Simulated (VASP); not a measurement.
# BeTeS4 (P6mm) in VASP: single point with PBE

Aim: the single point of BeTeS4 with PBE.

Program: VASP 6.6.1. These are calculated values, not measurements. Logs are shortened: lines on timing, memory, paths and dates and some standing lists are left out, and cuts for length are marked.

## Step 1: The cell of the first run

The structure is hexagonal, space group P6mm (No. 183). The conventional cell has a = 5.126 Å, b = 5.126 Å, c = 8.088 Å, α = 90.00°, β = 90.00°, γ = 120.00°. Within 2.6 Å of Be (site symmetry 6mm) lie 1 S at 1.94 Å and 1 Te at 2.25 Å. Te (site symmetry 6mm) has 1 Be at 2.25 Å within 3.0 Å. S (site symmetry 2mm) has 6 S at 2.56 to 2.60 Å and 2 Be at 2.97 Å within 3.4 Å. Within 2.7 Å of S (site symmetry 6mm) lie 1 Be at 1.94 Å and 6 S at 2.60 Å.

The cell was generated, and may not be a known phase.

## Step 2: Single point, PBE

INCAR

```
SYSTEM = BeTeS4
PREC = Accurate
ENCUT = 600
EDIFF = 1E-6
ISMEAR = 0
SIGMA = 0.15
LREAL = .False.
LASPH = .True.
NELM = 120
ALGO = Normal
ISIF = 2
LWAVE = .False.
LCHARG = .False.
GGA = PE
NBANDS = 25
GGA_COMPAT = .False.
```

KPOINTS

```
regular mesh
0
Gamma
  3 3 2
  0 0 0
```

POSCAR

```
BeTeS4
1.0
    5.1260980071      0.0000000000      0.0000000000
   -2.5630490036      4.4393310964      0.0000000000
    0.0000000000      0.0000000000      8.0878973002
Be Te S
1 1 4
Direct
    0.0000000000      0.0000000000      0.9592000165
    0.0000000000      0.0000000000      0.6810528527
    0.5000000000      0.0000000000      0.1440593408
    0.0000000000      0.5000000000      0.1440593408
    0.5000000000      0.5000000000      0.1440593408
    0.0000000000      0.0000000000      0.1990613085
```

Potentials or basis: VASP PAW PBE potentials, release 64 (Be, Te, S).

Run with:

```sh
$ cat potpaw_PBE.64/Be/POTCAR potpaw_PBE.64/Te/POTCAR potpaw_PBE.64/S/POTCAR > POTCAR
$ mpirun -np 1 vasp_std > vasp.out
```

OUTCAR:

```text
SYSTEM = BeTeS4
   PREC = Accurate
   ENCUT = 600
   EDIFF = 1E-6
   ISMEAR = 0
   LREAL = .False.
   LASPH = .True.
   NELM = 120
   ISIF = 2
   GGA = PE

 ion  position               nearest neighbor table
   1  0.000  0.000  0.959-   6 1.94   2 2.25
   2  0.000  0.000  0.681-   1 2.25
   3  0.500  0.000  0.144-   4 2.56   4 2.56   5 2.56   5 2.56   6 2.60   6 2.60
   4  0.000  0.500  0.144-   3 2.56   3 2.56   5 2.56   5 2.56   6 2.60   6 2.60
   5  0.500  0.500  0.144-   3 2.56   3 2.56   4 2.56   4 2.56   6 2.60   6 2.60
   6  0.000  0.000  0.199-   1 1.94   5 2.60   5 2.60   4 2.60   4 2.60   3 2.60   3 2.60

  LATTYP: Found a hexagonal cell.
 ALAT       =     5.1260980071
 C/A-ratio  =     1.5777882688

  Lattice vectors:

 A1 = (   5.1260980071,   0.0000000000,   0.0000000000)
 A2 = (  -2.5630490036,   4.4393310964,   0.0000000000)
 A3 = (   0.0000000000,   0.0000000000,   8.0878973002)

Analysis of symmetry for initial positions (statically):
=====================================================================
 Subroutine PRICEL returns:
 Original cell was already a primitive cell.

 Routine SETGRP: Setting up the symmetry group for a
 hexagonal supercell.

 Subroutine GETGRP returns: Found 12 space group operations
 (whereof 12 operations were pure point group operations)
 out of a pool of 24 trial point group operations.

The static configuration has the point symmetry C_6v.

Analysis of symmetry for dynamics (positions and initial velocities):
=====================================================================
 Subroutine PRICEL returns:
 Original cell was already a primitive cell.

 Routine SETGRP: Setting up the symmetry group for a
 hexagonal supercell.

 Subroutine GETGRP returns: Found 12 space group operations
 (whereof 12 operations were pure point group operations)
 out of a pool of 24 trial point group operations.

The dynamic configuration has the point symmetry C_6v.

 Subroutine INISYM returns: Found 12 space group operations
 (whereof 12 operations are pure point group operations),
 and found     1 'primitive' translations

----------------------------------------------------------------------------------------

                                     Primitive cell

  volume of cell :     184.0518

  direct lattice vectors                    reciprocal lattice vectors
     5.126098007  0.000000000  0.000000000     0.195080156  0.112629581  0.000000000
    -2.563049004  4.439331096  0.000000000     0.000000000  0.225259161  0.000000000
     0.000000000  0.000000000  8.087897300     0.000000000  0.000000000  0.123641530

  length of vectors
     5.126098007  5.126098007  8.087897300     0.225259161  0.225259161  0.123641530

  position of ions in fractional coordinates (direct lattice)
     0.000000000  0.000000000  0.959200016
     0.000000000  0.000000000  0.681052853
     0.500000000  0.000000000  0.144059341
     0.000000000  0.500000000  0.144059341
     0.500000000  0.500000000  0.144059341
     0.000000000  0.000000000  0.199061308

  ion indices of the primitive-cell ions
   primitive index   ion index
                 1           1
                 2           2
                 3           3
                 4           4
                 5           5
                 6           6

----------------------------------------------------------------------------------------

 KPOINTS: regular mesh

Automatic generation of k-mesh.
 Grid dimensions read from file:
 generate k-points for:    3    3    2

 Generating k-lattice:

  Cartesian coordinates                     Fractional coordinates (reciprocal lattice)
     0.065026719  0.037543194  0.000000000     0.333333333  0.000000000  0.000000000
     0.000000000  0.075086387  0.000000000     0.000000000  0.333333333  0.000000000
     0.000000000  0.000000000  0.061820765     0.000000000  0.000000000  0.500000000

  Length of vectors
     0.075086387  0.075086387  0.061820765

  Shift w.r.t. Gamma in fractional coordinates (k-lattice)
     0.000000000  0.000000000  0.000000000

 Subroutine IBZKPT returns following result:
 ===========================================

 Found      6 irreducible k-points:

 Following reciprocal coordinates:
            Coordinates               Weight
  0.000000  0.000000  0.000000      1.000000
  0.333333  0.000000  0.000000      6.000000
  0.333333  0.333333  0.000000      2.000000
  0.000000  0.000000  0.500000      1.000000
  0.333333  0.000000  0.500000      6.000000
  0.333333  0.333333  0.500000      2.000000
   k-points           NKPTS =      6   k-points in BZ     NKDIM =      6   number of bands    NBANDS=     25
   number of dos      NEDOS =    301   number of ions     NIONS =      6
   total plane-waves  NPLWV = 123480
   dimension x,y,z NGX =    42 NGY =   42 NGZ =   70
   dimension x,y,z NGXF=    84 NGYF=   84 NGZF=  140
   ions per type =               1   1   4
   NGX,Y,Z   is equivalent  to a cutoff of  13.62, 13.62, 14.39 a.u.
   NGXF,Y,Z  is equivalent  to a cutoff of  27.24, 27.24, 28.78 a.u.
 SYSTEM =  BeTeS4
   PREC   = accura    normal or accurate (medium, high low for compatibility)
   ISTART =      0    job   : 0-new  1-cont  2-samecut
   ICHARG =      2    charge: 1-file 2-atom 10-const
   ISPIN  =      1    spin polarized calculation?
   LNONCOLLINEAR =      F non collinear calculations
   LSORBIT =      F    spin-orbit coupling
   LASPH  =      T    aspherical Exc in radial PAW
   ENCUT  =  600.0 eV  44.10 Ry    6.64 a.u.  10.24 10.24 16.15*2*pi/ulx,y,z
   NELM   =    120;   NELMIN=  2; NELMDL= -5     # of ELM steps
   EDIFF  = 0.1E-05   stopping-criterion for ELM
   LREAL  =      F    real-space projection
   EDIFFG = 0.1E-04   stopping-criterion for IOM
   NSW    =      0    number of steps for IOM
   IBRION =     -1    ionic relax: 0-MD 1-quasi-New 2-CG
   NFREE  =      0    steps in history (QN), initial steepest desc. (CG)
   ISIF   =      2    stress and relaxation
   ISYM   =      2    0-nonsym 1-usesym 2-fastsym
   POTIM  = 0.5000    time-step for ionic-motion
   TEBEG  =    0.0;   TEEND  =   0.0 temperature during run
   PSTRESS=    0.0 pullay stress
   NELECT =      32.0000    total number of electrons
   NUPDOWN=      -1.0000    fix difference up-down
   EMIN   =  10.00;   EMAX   =-10.00  energy-range for DOS
   EFERMI =   0.00;   METHOD = LEGACY
   ISMEAR =     0;   SIGMA  =   0.15  broadening in eV -4-tet -1-fermi 0-gaus
   EFERMI_NEDOS =   21; number of points for ismear=-14 and -15
   IALGO  =     38    algorithm
   IMIX   =      4    mixing-type and parameters
     AMIX     =   0.40;   BMIX     =  1.00
     AMIX_MAG =   1.60;   BMIX_MAG =  1.00
  volume/ion in A,a.u.               =      30.68       207.01
  Fermi-wavevector in a.u.,A,eV,Ry     =   0.913716  1.726674 11.359203  0.834878
  Thomas-Fermi vector in A             =   2.038260
   LORBIT       =      0    0 simple, 1 ext, 2 COOP (PROOUT), +10 PAW based schemes
   GGA     = PE    functional components
   LHFCALC =     F    Hartree Fock is set to
   AEXX    =    0.0000 exact exchange contribution
   IVDW    =     0    specifies the selected vdW correction
   LEPSILON=     F    determine dielectric tensor
   LRPA    =     F    only Hartree local field effects (RPA)
 non-spin polarized calculation
 Gauss-broadening in eV      SIGMA  =   0.15
  energy-cutoff  :      600.00
  volume of cell :      184.05
 maximum number of plane-waves:      6180
 NGX is ok and might be reduce to    42

 number of electron      31.9999999 magnetization

 Free energy of the ion-electron system (eV)
  ---------------------------------------------------
  ext. energy  EPLUGINS =         0.00000000
  ---------------------------------------------------
  free energy    TOTEN  =       -19.05020818 eV

  energy without entropy =      -18.97403981  energy(sigma->0) =      -19.01212399

 E-fermi :   1.0464     XC(G=0):  -7.3927

 val. band max:        1.0377507187   @ k =   0.0000   0.0000   0.5000
 cond. band min:       1.0781035375   @ k =   0.3333   0.3333   0.0000
 fundamental gap:      0.0403528188
 Fermi energy:         1.0463832449

 k-point     1 :       0.0000    0.0000    0.0000
  band No.  band energies     occupation
      1     -14.8829      2.00000
      2     -10.3762      2.00000
      3      -9.6720      2.00000
      4      -9.6720      2.00000
      5      -8.6163      2.00000
      6      -5.9089      2.00000
      7      -5.9089      2.00000
      8      -5.7563      2.00000
      9      -4.1461      2.00000
     10      -0.7001      2.00000
     11      -0.6039      2.00000
     12       0.7154      1.99819
     13       0.7154      1.99819
     14       1.0865      0.70539
     15       1.0865      0.70539
     16       2.6487      0.00000
     17       2.6487      0.00000
     18       3.3176      0.00000
     19       4.6300      0.00000
     20       4.6300      0.00000
     21       4.6378      0.00000
     22       6.4429      0.00000
     23       6.4429      0.00000
     24       6.6841      0.00000
     25       7.6004      0.00000

 k-point     2 :       0.3333    0.0000    0.0000
  band No.  band energies     occupation
      1     -14.1621      2.00000
      2     -12.0748      2.00000
      3     -10.4097      2.00000
      4     -10.0572      2.00000
      5      -8.5591      2.00000
      6      -4.4569      2.00000
      7      -4.3186      2.00000
      8      -3.5640      2.00000
      9      -2.3982      2.00000
     10      -1.6845      2.00000
     11      -0.5623      2.00000
     12      -0.0374      2.00000
     13       0.0685      2.00000
     14       0.0826      2.00000
     15       0.3953      2.00000
     16       0.5695      1.99999
     17       1.0798      0.75242
     18       2.9048      0.00000
     19       3.5081      0.00000
     20       4.9300      0.00000
     21       5.1174      0.00000
     22       5.7793      0.00000
     23       5.8112      0.00000
     24       7.2927      0.00000
     25       8.0263      0.00000

 k-point     3 :       0.3333    0.3333    0.0000
  band No.  band energies     occupation
      1     -13.0436      2.00000
      2     -12.5689      2.00000
      3     -12.5689      2.00000
      4      -8.8546      2.00000
      5      -8.5281      2.00000
      6      -3.7208      2.00000
      7      -3.7208      2.00000
      8      -3.2959      2.00000
      9      -1.6652      2.00000
     10      -1.6652      2.00000
     11      -0.5242      2.00000
     12      -0.1923      2.00000
     13      -0.1506      2.00000
     14      -0.1506      2.00000
     15       0.5831      1.99999
     16       0.5831      1.99999
     17       1.0781      0.76489
     18       2.1157      0.00000
     19       2.1157      0.00000
     20       2.3199      0.00000
     21       5.6087      0.00000
     22       5.8965      0.00000
     23       5.8965      0.00000
     24       7.8211      0.00000
     25       7.8211      0.00000

 k-point     4 :       0.0000    0.0000    0.5000
  band No.  band energies     occupation
      1     -14.8827      2.00000
      2     -10.3782      2.00000
      3      -9.6720      2.00000
      4      -9.6720      2.00000
      5      -8.6219      2.00000
      6      -5.9083      2.00000
      7      -5.9083      2.00000
      8      -5.7563      2.00000
      9      -4.0243      2.00000
     10      -1.2219      2.00000
     11      -0.3824      2.00000
     12       0.7137      1.99829
     13       0.7137      1.99829
     14       1.0378      1.06487
     15       1.0378      1.06487
     16       2.6906      0.00000
     17       2.6906      0.00000
     18       3.3176      0.00000
     19       4.7860      0.00000
     20       4.7860      0.00000
     21       6.0162      0.00000
     22       6.4191      0.00000
     23       6.4191      0.00000
     24       6.5580      0.00000
     25       7.4429      0.00000

 k-point     5 :       0.3333    0.0000    0.5000
  band No.  band energies     occupation
      1     -14.1618      2.00000
      2     -12.0747      2.00000
      3     -10.4105      2.00000
      4     -10.0571      2.00000
      5      -8.5663      2.00000
      6      -4.4308      2.00000
      7      -4.3178      2.00000
      8      -3.4713      2.00000
      9      -2.3898      2.00000
     10      -1.7160      2.00000
     11      -0.9424      2.00000
     12       0.0289      2.00000
     13       0.0419      2.00000
     14       0.1127      2.00000
     15       0.3532      2.00000
     16       0.6478      1.99983
     17       1.1626      0.27328
     18       2.9026      0.00000
     19       3.5153      0.00000
     20       4.9753      0.00000
     21       5.5279      0.00000
     22       5.8297      0.00000
     23       6.3671      0.00000
     24       7.3241      0.00000
     25       7.7351      0.00000

 k-point     6 :       0.3333    0.3333    0.5000
  band No.  band energies     occupation
      1     -13.0432      2.00000
      2     -12.5688      2.00000
      3     -12.5688      2.00000
      4      -8.8655      2.00000
      5      -8.5236      2.00000
      6      -3.7201      2.00000
      7      -3.7201      2.00000
      8      -3.1485      2.00000
      9      -1.6973      2.00000
     10      -1.6973      2.00000
     11      -0.8957      2.00000
     12      -0.1799      2.00000
     13      -0.1445      2.00000
     14      -0.1445      2.00000
     15       0.6716      1.99959
     16       0.6716      1.99959
     17       1.1371      0.39263
     18       2.1081      0.00000
     19       2.1081      0.00000
     20       2.3199      0.00000
     21       5.6991      0.00000
     22       5.6991      0.00000
     23       6.8909      0.00000
     24       7.7539      0.00000
     25       7.7539      0.00000

------------------------ aborting loop because EDIFF is reached ----------------------------------------

  FORCE on cell =-STRESS in cart. coord.  units (eV):
  Direction    XX          YY          ZZ          XY          YZ          ZX
  --------------------------------------------------------------------------------------
  -------------------------------------------------------------------------------------
  Total        0.3349590      0.3349590      0.2420832     -0.0000000      0.0000000     -0.0000000
  in kB        2.9158296      2.9158296      2.1073431     -0.0000000      0.0000000     -0.0000000
  external PRESSURE =       2.6463341 kB  Pullay stress =       0.0000000 kB

 VOLUME and BASIS-vectors are now :
 -----------------------------------------------------------------------------
  energy-cutoff  :      600.00
  volume of cell :      184.05
      direct lattice vectors                 reciprocal lattice vectors
     5.126098007  0.000000000  0.000000000     0.195080156  0.112629581  0.000000000
    -2.563049004  4.439331096  0.000000000     0.000000000  0.225259161  0.000000000
     0.000000000  0.000000000  8.087897300     0.000000000  0.000000000  0.123641530

 POSITION                                       TOTAL-FORCE (eV/Angst)
 -----------------------------------------------------------------------------------
      0.00000      0.00000      7.75791         0.000000     -0.000000      0.069188
      0.00000      0.00000      5.50829        -0.000000      0.000000     -0.007994
      2.56305      0.00000      1.16514        -0.000000      0.000000     -0.005546
     -1.28152      2.21967      1.16514        -0.000000     -0.000000     -0.005546
      1.28152      2.21967      1.16514        -0.000000     -0.000000     -0.005546
      0.00000      0.00000      1.60999        -0.000000     -0.000000     -0.044556
 -----------------------------------------------------------------------------------
    total drift:                               -0.000000     -0.000000      0.000206

  FREE ENERGIE OF THE ION-ELECTRON SYSTEM (eV)
  ---------------------------------------------------
  free  energy   TOTEN  =       -19.0502081803 eV

  energy  without entropy=      -18.9740398088  energy(sigma->0) =      -19.01212399
```

Run time: 83 s. Hardware: 1 thread of Intel Xeon 8481C, shared host; peak memory 0.36 GiB.

What came out:

```
Free energy            : -19.0502 eV
Pressure               : 0.3 GPa
Largest force          : 0.069 eV/Å
Band gap on the k mesh : zero (bands 16 and 17 overlap by 1.61 eV)
```

Forces on the atoms (eV/Å):
```
Be   0.000  0.000  0.069
Te   0.000  0.000 -0.008
S    0.000  0.000 -0.006
S    0.000  0.000 -0.006
S    0.000  0.000 -0.006
S    0.000  0.000 -0.045
```

Stress tensor (GPa, compression positive):
```
0.29 0.00 0.00
0.00 0.29 0.00
0.00 0.00 0.21
```

Caveat: the k points lie up to 0.47 Å⁻¹ apart, too coarse for converged energies and pressures of a metal; spin-orbit coupling is left out, which moves the levels of the heavy elements; this functional lacks dispersion, which binds layers or chains, so the pressure and a relaxed spacing across them are unreliable.

The gap in the log of VASP goes by the Fermi energy; the results here count the filled bands.